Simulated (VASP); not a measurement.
# MoS2 in VASP: single point with PBEsol+D3(BJ)

Aim: the single point of MoS2 with PBEsol+D3(BJ).

All numbers are computed with VASP 6.6.1; they aren't measurements. Logs are shortened: lines on timing, memory, paths and dates and some standing lists are left out, and cuts for length are marked.

## (1) The cell of the first run

The cell holds a sheet with vacuum, 3 atoms: a = 3.117 Å, b = 3.117 Å, c = 30.040 Å, α = 90.00°, β = 90.00°, γ = 120.00°.

## (2) Single point, PBEsol+D3(BJ)

Input file INCAR:

```
PREC = Accurate
ENCUT = 400
EDIFF = 1E-6
ISMEAR = 0
SIGMA = 0.03
LREAL = False
LASPH = True
NELM = 120
ALGO = Normal
ISIF = 2
LWAVE = False
LCHARG = False
LDIPOL = True
IDIPOL = 3
DIPOL = 0.5 0.5 0.285
GGA = PS
IVDW = 12
NBANDS = 20
GGA_COMPAT = False
NELMDL = -8
```

Input file KPOINTS:

```
Automatic mesh
0
Gamma
  12 12 1
```

Input file POSCAR:

```
MoS2
1.0
    3.1168840836      0.0000000000      0.0000000000
   -1.5584420418      2.6993007970      0.0000000000
    0.0000000000      0.0000000000     30.0399999981
S Mo
2 1
Direct
    0.6666666667      0.3333333333      0.2328845256
    0.6666666667      0.3333333333      0.3370222654
    0.3333333333      0.6666666667      0.2849533955
```

Potentials or basis: VASP PAW PBE potentials, release 64 (S, Mo_sv).

Launch:

```sh
$ cat potpaw_PBE.64/S/POTCAR potpaw_PBE.64/Mo_sv/POTCAR > POTCAR
$ mpirun -np 1 vasp_std > vasp.out
```

OUTCAR:

```text
PREC = Accurate
   ENCUT = 400
   EDIFF = 1E-6
   ISMEAR = 0
   LREAL = False
   LASPH = True
   NELM = 120
   ISIF = 2
   GGA = PS
   IVDW = 12
   NELMDL = -8
 IVDW          = 12

 ion  position               nearest neighbor table
   1  0.667  0.333  0.233-   3 2.38   3 2.38   3 2.38
   2  0.667  0.333  0.337-   3 2.38   3 2.38   3 2.38
   3  0.333  0.667  0.285-   1 2.38   2 2.38   1 2.38   2 2.38   1 2.38   2 2.38

  LATTYP: Found a hexagonal cell.
 ALAT       =     3.1168840836
 C/A-ratio  =     9.6378303435

  Lattice vectors:

 A1 = (   3.1168840836,   0.0000000000,   0.0000000000)
 A2 = (  -1.5584420418,   2.6993007970,   0.0000000000)
 A3 = (   0.0000000000,   0.0000000000,  30.0399999981)

Analysis of symmetry for initial positions (statically):
=====================================================================
 Subroutine PRICEL returns:
 Original cell was already a primitive cell.

 Routine SETGRP: Setting up the symmetry group for a
 hexagonal supercell.

 Subroutine GETGRP returns: Found 12 space group operations
 (whereof  6 operations were pure point group operations)
 out of a pool of 24 trial point group operations.

The static configuration has the point symmetry C_3v.
 The point group associated with its full space group is D_3h.

Analysis of symmetry for dynamics (positions and initial velocities):
=====================================================================
 Subroutine PRICEL returns:
 Original cell was already a primitive cell.

 Routine SETGRP: Setting up the symmetry group for a
 hexagonal supercell.

 Subroutine GETGRP returns: Found 12 space group operations
 (whereof  6 operations were pure point group operations)
 out of a pool of 24 trial point group operations.

The dynamic configuration has the point symmetry C_3v.
 The point group associated with its full space group is D_3h.

 Subroutine INISYM returns: Found 12 space group operations
 (whereof  6 operations are pure point group operations),
 and found     1 'primitive' translations

----------------------------------------------------------------------------------------

                                     Primitive cell

  volume of cell :     252.7388

  direct lattice vectors                    reciprocal lattice vectors
     3.116884084  0.000000000  0.000000000     0.320833234  0.185233154  0.000000000
    -1.558442042  2.699300797  0.000000000     0.000000000  0.370466308  0.000000000
     0.000000000  0.000000000 30.039999998     0.000000000  0.000000000  0.033288948

  length of vectors
[... 85 lines left out ...]
   ISYM   =      2    0-nonsym 1-usesym 2-fastsym
   POTIM  = 0.5000    time-step for ionic-motion
   TEBEG  =    0.0;   TEEND  =   0.0 temperature during run
   PSTRESS=    0.0 pullay stress
   NELECT =      26.0000    total number of electrons
   NUPDOWN=      -1.0000    fix difference up-down
   EMIN   =  10.00;   EMAX   =-10.00  energy-range for DOS
   EFERMI =   0.00;   METHOD = LEGACY
   ISMEAR =     0;   SIGMA  =   0.03  broadening in eV -4-tet -1-fermi 0-gaus
   EFERMI_NEDOS =   21; number of points for ismear=-14 and -15
   IALGO  =     38    algorithm
   IMIX   =      4    mixing-type and parameters
     AMIX     =   0.40;   BMIX     =  1.00
     AMIX_MAG =   1.60;   BMIX_MAG =  1.00
  volume/ion in A,a.u.               =      84.25       568.52
  Fermi-wavevector in a.u.,A,eV,Ry     =   0.767082  1.449575  8.005877  0.588415
  Thomas-Fermi vector in A             =   1.867561
   LORBIT       =      0    0 simple, 1 ext, 2 COOP (PROOUT), +10 PAW based schemes
   GGA     = PS    functional components
   LHFCALC =     F    Hartree Fock is set to
   AEXX    =    0.0000 exact exchange contribution
   IVDW    =    12    specifies the selected vdW correction
   LEPSILON=     F    determine dielectric tensor
   LRPA    =     F    only Hartree local field effects (RPA)
 non-spin polarized calculation
 Gauss-broadening in eV      SIGMA  =   0.03
  energy-cutoff  :      400.00
  volume of cell :      252.74
 maximum number of plane-waves:      4627
   NGX = 11   NGY = 11   NGZ = 97

 dipolmoment           0.000000      0.000000     -0.000006 electrons x Angstroem

 number of electron      26.0000002 magnetization

 dipolmoment           0.000000      0.000000      0.000003 electrons x Angstroem

 Free energy of the ion-electron system (eV)
  ---------------------------------------------------
  ext. energy  EPLUGINS =         0.00000000
  ---------------------------------------------------
  free energy    TOTEN  =       -23.41710894 eV

  energy without entropy =      -23.41710894  energy(sigma->0) =      -23.41710894

 E-fermi :  -2.8935     XC(G=0):  -2.6211

 val. band max:       -3.2269129515   @ k =   0.3333   0.3333   0.0000
 cond. band min:      -1.3260864885   @ k =   0.3333   0.3333   0.0000
 fundamental gap:      1.9008264630
 Fermi energy:        -2.8935080984

 k-point     1 :       0.0000    0.0000    0.0000
  band No.  band energies     occupation
      1     -63.9056      2.00000
      2     -38.1392      2.00000
      3     -37.8426      2.00000
      4     -37.8426      2.00000
      5     -17.5325      2.00000
      6     -16.1748      2.00000
[... 426 lines left out ...]
     19       4.3902      0.00000
     20       6.4558      0.00000

------------------------ aborting loop because EDIFF is reached ----------------------------------------

 vacuum level on the upper side and lower side of the slab       (xc-potential included)        -0.007        -0.008

 Edisp (eV)   -0.74966

 E8    (eV) :    -0.4917

  FORCE on cell =-STRESS in cart. coord.  units (eV):
  Direction    XX          YY          ZZ          XY          YZ          ZX
  --------------------------------------------------------------------------------------
  -------------------------------------------------------------------------------------
  Total      -0.09251    -0.09251    -0.11328    -0.00000     0.00000    -0.00000
  in kB      -0.58643    -0.58643    -0.71810    -0.00000     0.00000    -0.00000
  external pressure =       -0.63 kB  Pullay stress =        0.00 kB

 VOLUME and BASIS-vectors are now :
 -----------------------------------------------------------------------------
  energy-cutoff  :      400.00
  volume of cell :      252.74
      direct lattice vectors                 reciprocal lattice vectors
     3.116884084  0.000000000  0.000000000     0.320833234  0.185233154  0.000000000
    -1.558442042  2.699300797  0.000000000     0.000000000  0.370466308  0.000000000
     0.000000000  0.000000000 30.039999998     0.000000000  0.000000000  0.033288948

 POSITION                                       TOTAL-FORCE (eV/Angst)
 -----------------------------------------------------------------------------------
      1.55844      0.89977      6.99585         0.000000      0.000000     -0.000683
      1.55844      0.89977     10.12415         0.000000      0.000000      0.000683
     -0.00000      1.79953      8.56000        -0.000000     -0.000000      0.000000
 -----------------------------------------------------------------------------------
    total drift:                                0.000001     -0.000001      0.000044

  FREE ENERGIE OF THE ION-ELECTRON SYSTEM (eV)
  ---------------------------------------------------
  free  energy   TOTEN  =       -24.1667659155 eV

  energy  without entropy=      -24.1667659155  energy(sigma->0) =      -24.16676592

 vacuum level on the upper side and lower side of the slab         2.673         2.673
```

OSZICAR:

```text
N       E                     dE             d eps       ncg     rms          rms(c)
DAV:   1     0.133660735526E+03    0.13366E+03   -0.11818E+04  1064   0.800E+02
DAV:   2    -0.136496665696E+02   -0.14731E+03   -0.14286E+03  1092   0.197E+02
DAV:   3    -0.247197482877E+02   -0.11070E+02   -0.11020E+02  1056   0.501E+01
[... 18 lines left out ...]
DAV:  22    -0.234170933647E+02   -0.11579E-04   -0.23450E-07   748   0.159E-03    0.973E-04
DAV:  23    -0.234171023606E+02   -0.89959E-05   -0.29405E-07   692   0.179E-03    0.428E-04
DAV:  24    -0.234171068376E+02   -0.44769E-05   -0.13000E-07   700   0.944E-04    0.380E-04
DAV:  25    -0.234171081517E+02   -0.13141E-05   -0.14760E-08   564   0.403E-04    0.257E-04
DAV:  26    -0.234171089406E+02   -0.78898E-06   -0.81362E-09   516   0.301E-04
   1 F= -.24166766E+02 E0= -.24166766E+02  d E =-.539015E-57
```

stdout:

```text
POSCAR found type information on POSCAR S Mo
 POSCAR found :  2 types and       3 ions
 scaLAPACK will be used
 -----------------------------------------------------------------------------
|                                                                             |
|                                                                             |
|     You enforced a specific xc type in the INCAR file but a different       |
|     I HOPE YOU KNOW WHAT YOU ARE DOING!                                     |
|                                                                             |
 -----------------------------------------------------------------------------

 LDA part: xc-table for (Slater+PW92), standard interpolation
 POSCAR, INCAR and KPOINTS ok, starting setup
 FFT: planning ... GRIDC
 FFT: planning ... GRID_SOFT
 FFT: planning ... GRID
 WAVECAR not read
 entering main loop
```

Run time: 1.9 min. Hardware: 1 thread of Intel Xeon 8481C, shared host; peak memory 0.3 GiB.

Results:

```yaml
Free_energy: -24.1668 eV
Band_gap_on_the_k_mesh: 1.90 eV
Dispersion_energy_per_atom: -0.250 eV
```

Caveat: the PAW data sets were made with another functional, which shifts forces and pressure a little.
